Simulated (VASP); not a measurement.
# Hf2TaN4 (P-4m2) in VASP: single point with PBE

Aim: the single point of Hf2TaN4 with PBE.

All numbers are computed with VASP 6.6.1; they aren't measurements. Logs are shortened: lines on timing, memory, paths and dates and some standing lists are left out, and cuts for length are marked.

## 1. The cell of the first run

Symmetry: P-4m2, No. 115, tetragonal system. Conventional cell: a = 3.534 Å, b = 3.534 Å, c = 7.718 Å, α = 90.00°, β = 90.00°, γ = 90.00°. Hf (site symmetry 2mm) has 4 N at 2.06 Å within 2.7 Å. Within 2.7 Å of Ta (site symmetry -4m2) lie 4 N at 2.06 Å. N (site symmetry 2mm) has 2 Ta at 2.06 Å within 2.7 Å. N (site symmetry -4m2) has 4 Hf at 2.06 Å and 4 N at 2.50 Å within 2.7 Å. Within 2.7 Å of N (site symmetry -4m2) lie 4 Hf at 2.06 Å and 4 N at 2.50 Å.

The cell was generated, and may not be a known phase.

## 2. Single point, PBE

INCAR reads:

```
SYSTEM = Hf2TaN4
  ALGO = Normal
  EDIFF = 1E-6
  ENCUT = 600
  GGA = PE
  GGA_COMPAT = .False.
  ISIF = 2
  ISMEAR = 0
  LASPH = .True.
  LCHARG = .False.
  LREAL = .False.
  LWAVE = .False.
  NBANDS = 34
  NELM = 120
  PREC = Accurate
  SIGMA = 0.15
```

KPOINTS reads:

```
k-points
0
Gamma
  3 3 2
  0 0 0
```

POSCAR reads:

```
Hf2TaN4
1.0
    3.5342824054      0.0000000000      0.0000000000
    0.0000000000      3.5342824054      0.0000000000
    0.0000000000      0.0000000000      7.7181240962
Hf Ta N
2 1 4
Direct
    0.0000000000      0.5000000000      0.3617985550
    0.5000000000      0.0000000000      0.6382014450
    0.5000000000      0.5000000000      0.0000000000
    0.0000000000      0.5000000000      0.8637637515
    0.5000000000      0.0000000000      0.1362362485
    0.5000000000      0.5000000000      0.5000000000
    0.0000000000      0.0000000000      0.5000000000
```

Potentials or basis: VASP PAW PBE potentials, release 64 (Hf_pv, Ta_pv, N).

The run is started by

```console
$ cat potpaw_PBE.64/Hf_pv/POTCAR potpaw_PBE.64/Ta_pv/POTCAR potpaw_PBE.64/N/POTCAR > POTCAR
$ mpirun -np 1 vasp_std > vasp.out
```

OUTCAR:

```text
SYSTEM = Hf2TaN4
   EDIFF = 1E-6
   ENCUT = 600
   GGA = PE
   ISIF = 2
   ISMEAR = 0
   LASPH = .True.
   LREAL = .False.
   NELM = 120
   PREC = Accurate

 ion  position               nearest neighbor table
   1  0.000  0.500  0.362-   6 2.06   7 2.06   7 2.06   6 2.06   2 3.29   2 3.29   2 3.29   2 3.29
                             3 3.30   3 3.30
   2  0.500  0.000  0.638-   6 2.06   7 2.06   6 2.06   7 2.06   1 3.29   1 3.29   1 3.29   1 3.29
                             3 3.30   3 3.30
   3  0.500  0.500  0.000-   4 2.06   5 2.06   5 2.06   4 2.06   2 3.30   1 3.30   1 3.30   2 3.30

   4  0.000  0.500  0.864-   3 2.06   3 2.06
   5  0.500  0.000  0.136-   3 2.06   3 2.06
   6  0.500  0.500  0.500-   1 2.06   2 2.06   2 2.06   1 2.06
   7  0.000  0.000  0.500-   1 2.06   2 2.06   1 2.06   2 2.06

  LATTYP: Found a simple tetragonal cell.
 ALAT       =     3.5342824054
 C/A-ratio  =     2.1837881671

  Lattice vectors:

 A1 = (   3.5342824054,   0.0000000000,   0.0000000000)
 A2 = (   0.0000000000,   3.5342824054,   0.0000000000)
 A3 = (   0.0000000000,   0.0000000000,   7.7181240962)

Analysis of symmetry for initial positions (statically):
=====================================================================
 Subroutine PRICEL returns:
 Original cell was already a primitive cell.

 Routine SETGRP: Setting up the symmetry group for a
 simple tetragonal supercell.

 Subroutine GETGRP returns: Found  8 space group operations
 (whereof  8 operations were pure point group operations)
 out of a pool of 16 trial point group operations.

The static configuration has the point symmetry D_2d.

Analysis of symmetry for dynamics (positions and initial velocities):
=====================================================================
 Subroutine PRICEL returns:
 Original cell was already a primitive cell.

 Routine SETGRP: Setting up the symmetry group for a
 simple tetragonal supercell.

 Subroutine GETGRP returns: Found  8 space group operations
 (whereof  8 operations were pure point group operations)
 out of a pool of 16 trial point group operations.

The dynamic configuration has the point symmetry D_2d.

 Subroutine INISYM returns: Found  8 space group operations
 (whereof  8 operations are pure point group operations),
 and found     1 'primitive' translations

----------------------------------------------------------------------------------------

                                     Primitive cell

  volume of cell :      96.4083

  direct lattice vectors                    reciprocal lattice vectors
     3.534282405  0.000000000  0.000000000     0.282942868  0.000000000  0.000000000
     0.000000000  3.534282405  0.000000000     0.000000000  0.282942868  0.000000000
     0.000000000  0.000000000  7.718124096     0.000000000  0.000000000  0.129565162

  length of vectors
     3.534282405  3.534282405  7.718124096     0.282942868  0.282942868  0.129565162

  position of ions in fractional coordinates (direct lattice)
     0.000000000  0.500000000  0.361798555
     0.500000000  0.000000000  0.638201445
     0.500000000  0.500000000  0.000000000
     0.000000000  0.500000000  0.863763752
     0.500000000  0.000000000  0.136236248
     0.500000000  0.500000000  0.500000000
     0.000000000  0.000000000  0.500000000

  ion indices of the primitive-cell ions
   primitive index   ion index
                 1           1
                 2           2
                 3           3
                 4           4
                 5           5
                 6           6
                 7           7

----------------------------------------------------------------------------------------

 KPOINTS: k-points

Automatic generation of k-mesh.
 Grid dimensions read from file:
 generate k-points for:    3    3    2

 Generating k-lattice:

  Cartesian coordinates                     Fractional coordinates (reciprocal lattice)
     0.094314289  0.000000000  0.000000000     0.333333333  0.000000000  0.000000000
     0.000000000  0.094314289  0.000000000     0.000000000  0.333333333  0.000000000
     0.000000000  0.000000000  0.064782581     0.000000000  0.000000000  0.500000000

  Length of vectors
     0.094314289  0.094314289  0.064782581

  Shift w.r.t. Gamma in fractional coordinates (k-lattice)
     0.000000000  0.000000000  0.000000000

 Subroutine IBZKPT returns following result:
 ===========================================

 Found      6 irreducible k-points:

 Following reciprocal coordinates:
            Coordinates               Weight
  0.000000  0.000000  0.000000      1.000000
  0.333333  0.000000  0.000000      4.000000
  0.333333  0.333333  0.000000      4.000000
  0.000000  0.000000  0.500000      1.000000
  0.333333  0.000000  0.500000      4.000000
  0.333333  0.333333  0.500000      4.000000
   k-points           NKPTS =      6   k-points in BZ     NKDIM =      6   number of bands    NBANDS=     34
   number of dos      NEDOS =    301   number of ions     NIONS =      7
   total plane-waves  NPLWV =  50176
   dimension x,y,z NGX =    28 NGY =   28 NGZ =   64
   dimension x,y,z NGXF=    56 NGYF=   56 NGZF=  128
   ions per type =               2   1   4
   NGX,Y,Z   is equivalent  to a cutoff of  13.17, 13.17, 13.79 a.u.
   NGXF,Y,Z  is equivalent  to a cutoff of  26.34, 26.34, 27.57 a.u.
 SYSTEM =  Hf2TaN4
   PREC   = accura    normal or accurate (medium, high low for compatibility)
   ISTART =      0    job   : 0-new  1-cont  2-samecut
   ICHARG =      2    charge: 1-file 2-atom 10-const
   ISPIN  =      1    spin polarized calculation?
   LNONCOLLINEAR =      F non collinear calculations
   LSORBIT =      F    spin-orbit coupling
   LASPH  =      T    aspherical Exc in radial PAW
   ENCUT  =  600.0 eV  44.10 Ry    6.64 a.u.   7.06  7.06 15.42*2*pi/ulx,y,z
   NELM   =    120;   NELMIN=  2; NELMDL= -5     # of ELM steps
   EDIFF  = 0.1E-05   stopping-criterion for ELM
   LREAL  =      F    real-space projection
[... 7 lines left out ...]
   TEBEG  =    0.0;   TEEND  =   0.0 temperature during run
   PSTRESS=    0.0 pullay stress
   NELECT =      51.0000    total number of electrons
   NUPDOWN=      -1.0000    fix difference up-down
   EMIN   =  10.00;   EMAX   =-10.00  energy-range for DOS
   EFERMI =   0.00;   METHOD = LEGACY
   ISMEAR =     0;   SIGMA  =   0.15  broadening in eV -4-tet -1-fermi 0-gaus
   EFERMI_NEDOS =   21; number of points for ismear=-14 and -15
   IALGO  =     38    algorithm
   IMIX   =      4    mixing-type and parameters
     AMIX     =   0.40;   BMIX     =  1.00
     AMIX_MAG =   1.60;   BMIX_MAG =  1.00
  volume/ion in A,a.u.               =      13.77        92.94
  Fermi-wavevector in a.u.,A,eV,Ry     =   1.324017  2.502029 23.851289  1.753020
  Thomas-Fermi vector in A             =   2.453582
   LORBIT       =      0    0 simple, 1 ext, 2 COOP (PROOUT), +10 PAW based schemes
   GGA     = PE    functional components
   LHFCALC =     F    Hartree Fock is set to
   AEXX    =    0.0000 exact exchange contribution
   IVDW    =     0    specifies the selected vdW correction
   LEPSILON=     F    determine dielectric tensor
   LRPA    =     F    only Hartree local field effects (RPA)
 non-spin polarized calculation
 Gauss-broadening in eV      SIGMA  =   0.15
  energy-cutoff  :      600.00
  volume of cell :       96.41
 maximum number of plane-waves:      3230
   NGX = 15   NGY = 15   NGZ = 31

 number of electron      51.0000005 magnetization

 Free energy of the ion-electron system (eV)
  ---------------------------------------------------
  ext. energy  EPLUGINS =         0.00000000
  ---------------------------------------------------
  free energy    TOTEN  =       -71.18255436 eV

  energy without entropy =      -71.14141382  energy(sigma->0) =      -71.16198409

 E-fermi :   5.0603     XC(G=0): -11.2350

 val. band max:        4.9989397793   @ k =   0.3333   0.3333   0.0000
 cond. band min:       5.1980695304   @ k =   0.3333   0.3333   0.5000
 fundamental gap:      0.1991297511
 Fermi energy:         5.0602622266

 k-point     1 :       0.0000    0.0000    0.0000
  band No.  band energies     occupation
      1     -30.3051      2.00000
      2     -30.1708      2.00000
      3     -30.1708      2.00000
      4     -26.1503      2.00000
      5     -25.8296      2.00000
      6     -25.8296      2.00000
[... 26 lines left out ...]
     33      10.0781      0.00000
     34      10.1752      0.00000

 k-point     2 :       0.3333    0.0000    0.0000
  band No.  band energies     occupation
      1     -30.2977      2.00000
      2     -30.2767      2.00000
      3     -30.1642      2.00000
      4     -26.1489      2.00000
      5     -26.0565      2.00000
      6     -25.7723      2.00000
[... 26 lines left out ...]
     33       8.7696      0.00000
     34       9.2309      0.00000

 k-point     3 :       0.3333    0.3333    0.0000
  band No.  band energies     occupation
      1     -30.2900      2.00000
      2     -30.2751      2.00000
      3     -30.2631      2.00000
      4     -26.1359      2.00000
      5     -26.0647      2.00000
      6     -25.9187      2.00000
[... 26 lines left out ...]
     33       9.3081      0.00000
     34       9.4834      0.00000

 k-point     4 :       0.0000    0.0000    0.5000
  band No.  band energies     occupation
      1     -30.3052      2.00000
      2     -30.1709      2.00000
      3     -30.1709      2.00000
      4     -26.1458      2.00000
      5     -25.8298      2.00000
      6     -25.8298      2.00000
[... 26 lines left out ...]
     33       9.4983      0.00000
     34      10.1838      0.00000

 k-point     5 :       0.3333    0.0000    0.5000
  band No.  band energies     occupation
      1     -30.2976      2.00000
      2     -30.2767      2.00000
      3     -30.1642      2.00000
      4     -26.1486      2.00000
      5     -26.0582      2.00000
      6     -25.7724      2.00000
[... 26 lines left out ...]
     33       8.7285      0.00000
     34       9.3950      0.00000

 k-point     6 :       0.3333    0.3333    0.5000
  band No.  band energies     occupation
      1     -30.2900      2.00000
      2     -30.2751      2.00000
      3     -30.2631      2.00000
      4     -26.1356      2.00000
      5     -26.0638      2.00000
      6     -25.9206      2.00000
[... 26 lines left out ...]
     33       9.1910      0.00000
     34       9.6047      0.00000

------------------------ aborting loop because EDIFF is reached ----------------------------------------

  FORCE on cell =-STRESS in cart. coord.  units (eV):
  Direction    XX          YY          ZZ          XY          YZ          ZX
  --------------------------------------------------------------------------------------
  -------------------------------------------------------------------------------------
  Total       -0.7315282     -0.7315282     -0.7032767      0.0000000     -0.0000000      0.0000000
  in kB      -12.1570272    -12.1570272    -11.6875258      0.0000000     -0.0000000      0.0000000
  external PRESSURE =     -12.0005267 kB  Pullay stress =       0.0000000 kB

 VOLUME and BASIS-vectors are now :
 -----------------------------------------------------------------------------
  energy-cutoff  :      600.00
  volume of cell :       96.41
      direct lattice vectors                 reciprocal lattice vectors
     3.534282405  0.000000000  0.000000000     0.282942868  0.000000000  0.000000000
     0.000000000  3.534282405  0.000000000     0.000000000  0.282942868  0.000000000
     0.000000000  0.000000000  7.718124096     0.000000000  0.000000000  0.129565162

 POSITION                                       TOTAL-FORCE (eV/Angst)
 -----------------------------------------------------------------------------------
      0.00000      1.76714      2.79241        -0.000000     -0.000000      0.291127
      1.76714      0.00000      4.92572        -0.000000     -0.000000     -0.291127
      1.76714      1.76714      0.00000        -0.000000      0.000000      0.000000
      0.00000      1.76714      6.66664        -0.000000     -0.000000     -0.061815
      1.76714      0.00000      1.05149         0.000000     -0.000000      0.061815
      1.76714      1.76714      3.85906        -0.000000      0.000000      0.000000
      0.00000      0.00000      3.85906        -0.000000     -0.000000      0.000000
 -----------------------------------------------------------------------------------
    total drift:                                0.000000      0.000000      0.000000

  FREE ENERGIE OF THE ION-ELECTRON SYSTEM (eV)
  ---------------------------------------------------
  free  energy   TOTEN  =       -71.1825543601 eV

  energy  without entropy=      -71.1414138210  energy(sigma->0) =      -71.16198409
```

Run time: 42 s. Hardware: 1 thread of Intel Xeon 8481C, shared host; peak memory 0.23 GiB.

What came out:

| Item | Value |
| --- | --- |
| Free energy | -71.1826 eV |
| Pressure | -1.2 GPa |
| Largest force | 0.291 eV/Å |
| Band gap on the k mesh | zero (an odd number of electrons rules out a gap without spin polarisation) |

Forces in eV/Å, atoms in the order of the input:
```
Hf   0.000  0.000  0.291
Hf   0.000  0.000 -0.291
Ta   0.000  0.000  0.000
N    0.000  0.000 -0.062
N    0.000  0.000  0.062
N    0.000  0.000  0.000
N    0.000  0.000  0.000
```

Caveat: the k points lie up to 0.59 Å⁻¹ apart, too coarse for converged energies and pressures of a metal; spin-orbit coupling is left out, which moves the levels of the heavy elements; an odd number of electrons without spin polarisation forces a metal; a magnetic or distorted state may lie lower.

The gap in the log of VASP goes by the Fermi energy; the results here count the filled bands.